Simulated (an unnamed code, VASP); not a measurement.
One calculation of C, two programs

File INCAR:

```
SYSTEM = C
PREC     = Accurate       ! precision mode
ENCUT    = 600            ! plane-wave cutoff, eV
EDIFF    = 1E-7           ! SCF threshold, eV
ISMEAR   = -1             ! smearing method
SIGMA    = 0.1            ! smearing width, eV
LREAL    = .FALSE.        ! projectors in reciprocal space
LASPH    = .TRUE.         ! aspherical terms in the spheres
NELM     = 120            ! most SCF steps
ALGO     = Normal         ! electronic algorithm
ISIF     = 3              ! what is computed and relaxed
LWAVE    = .FALSE.        ! write WAVECAR
LCHARG   = .FALSE.        ! write CHGCAR
IBRION   = 2              ! ionic algorithm
NSW      = 80             ! ionic steps
EDIFFG   = -0.01          ! ionic threshold
GGA_COMPAT= .FALSE.      
NELMIN   = 4
```

File KPOINTS:

```
regular mesh
0
G
  21 21 21
  0 0 0
```

Contents of POSCAR:

```
C
1.0
    1.2280290000      0.7090030000      3.3470110000
   -1.2280290000      0.7090030000      3.3470110000
    0.0000000000     -1.4180050000      3.3470110000
C
2
Direct
    0.8360000000      0.8360000000      0.8360000000
    0.1640000000      0.1640000000      0.1640000000
```

Input for the unnamed code:

```yaml
crystal:
  lattice:
    - [1.228029, 0.709003, 3.347011]
    - [-1.228029, 0.709003, 3.347011]
    - [0.0, -1.418005, 3.347011]
  atoms:
    - { symbol: C, position: [0.836, 0.836, 0.836] }
    - { symbol: C, position: [0.164, 0.164, 0.164] }
kpoints:
  mp_grid:
    grid: [21, 21, 21]
hamiltonian:
  xc: lda
scf:
  occupations:
    method: fermi_dirac
    width: 0.1
relax:
  cell: {}
```

Alike in both runs: task relaxation of cell and atoms; functional LDA; k mesh 21 × 21 × 21; occupations fermi-dirac, width 0.1 eV; no spin polarisation.

```csv
,VASP,unnamed code
version,VASP 6.6.1,unnamed code
potentials or method,"VASP PAW LDA potentials, release 64 (C), cutoff 600 eV","plane waves, PAW"
valence electrons in the cell,8,8
```

The unnamed code gave:

```
relaxed volume (Å³/atom)                                                      : 8.61
relaxed length of the cell vector where the two differ most in proportion (Å) : 3.613
```

Question: What did VASP give for the same quantities?

Answer: Relaxed volume (Å³/atom): 8.51; relaxed length of the cell vector where the two differ most in proportion (Å): 3.575.

LDA's correlation is that of Perdew and Zunger in VASP and of Perdew and Wang (1992) in the unnamed code.
